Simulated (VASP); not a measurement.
Here is a VASP 6.6.1 calculation.

Contents of INCAR:

```
SYSTEM = MgO
ALGO     = Normal         ! electronic algorithm
DIPOL    = 0.5 0.5 0.500
EDIFF    = 1E-6           ! SCF threshold, eV
ENCUT    = 520            ! plane-wave cutoff, eV
GGA_COMPAT= .FALSE.      
IDIPOL   = 3            
ISIF     = 2              ! what is computed and relaxed
ISMEAR   = 0              ! smearing method
LASPH    = .TRUE.         ! aspherical terms in the spheres
LCHARG   = .TRUE.         ! write CHGCAR
LDIPOL   = .TRUE.       
LELF     = .TRUE.         ! ELF
LREAL    = .FALSE.        ! projectors in reciprocal space
LVACPOTAV= .TRUE.       
LVHAR    = .TRUE.       
LWAVE    = .FALSE.        ! write WAVECAR
NBANDS   = 11             ! bands
NELM     = 120            ! most SCF steps
NELMDL   = -8           
PREC     = Accurate       ! precision mode
SIGMA    = 0.02           ! smearing width, eV
```

KPOINTS

```
k-points
0
G
  9 9 1
  0 0 0
```

Contents of POSCAR:

```
MgO
1.0
    3.0830000000      0.0000000000      0.0000000000
   -1.5415000000      2.6699563199      0.0000000000
    0.0000000000      0.0000000000     28.0000000000
Mg O
1 1
Direct
    0.3333333333      0.6666666667      0.5127500000
    0.6666666667      0.3333333333      0.4872500000
```

Potentials or basis: VASP PAW LDA potentials, release 64 (Mg, O).

Run with:

```sh
$ cat potpaw_LDA.64/Mg/POTCAR potpaw_LDA.64/O/POTCAR > POTCAR
$ mpirun -np 1 vasp_std > vasp.out
```

Q: Estimate the band gap on the k mesh.

A: 0.78 eV, direct.

Q: What does it give for the largest force?

A: 3.278 eV/Å.

Forces on the atoms (eV/Å):
```
Mg   0.000  0.000 -3.278
O    0.000  0.000  3.278
```

The LDA single point behind this (2 atoms in its input) took 22 s of wall time on one MPI rank of Intel Xeon 6975P-C (Granite Rapids). The host was shared with other jobs.
